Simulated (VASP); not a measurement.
Set up this calculation in VASP 6.6.1, as the native input.

* Task: single point
* Functional: PBE
* Potentials or basis: VASP PAW PBE potentials, release 64 (Ir, Bi_d)
* Cutoff: 520 eV
* k mesh: 11 × 11 × 11
* Occupations: fermi-dirac, width 0.03 eV
* Spin: no spin polarisation
* Dipole correction: no
* Further INCAR settings: ALGO = Normal; EDIFF = 1e-07; NBANDS = 19

The structure of BiIr (zincblende type) lies in POSCAR:

```
BiIr
1.0
    0.0000000000      3.0361396480      3.0361396480
    3.0361396480      0.0000000000      3.0361396480
    3.0361396480      3.0361396480      0.0000000000
Ir Bi
1 1
Direct
    0.0000000000      0.0000000000      0.0000000000
    0.2500000000      0.2500000000      0.2500000000
```

The input as run:

INCAR

```
SYSTEM = BiIr
PREC = Accurate
ENCUT = 520
EDIFF = 1E-7
ISMEAR = -1
SIGMA = 0.03
LREAL = .FALSE.
LASPH = .TRUE.
NELM = 60
ALGO = Normal
ISIF = 2
LWAVE = .FALSE.
LCHARG = .TRUE.
GGA = PE
LELF = .TRUE.
LVHAR = .TRUE.
NBANDS = 19
```

KPOINTS

```
Automatic mesh
0
G
  11 11 11
  0 0 0
```

Potentials or basis: VASP PAW PBE potentials, release 64 (Ir, Bi_d).

Run with:

```console
$ cat potpaw_PBE.64/Ir/POTCAR potpaw_PBE.64/Bi_d/POTCAR > POTCAR
$ mpirun -np 1 vasp_std > vasp.out
```

Results of the run:

```yaml
Pressure: 2.9 GPa
Band_gap_on_the_k_mesh: zero (bands 12 and 13 overlap by 3.05 eV)
```

Caveat: spin-orbit coupling is left out, which moves the levels of the heavy elements.

Wall time 36 s on 1 thread of Intel Xeon 8481C, with other jobs on the host, peak memory 0.21 GiB.
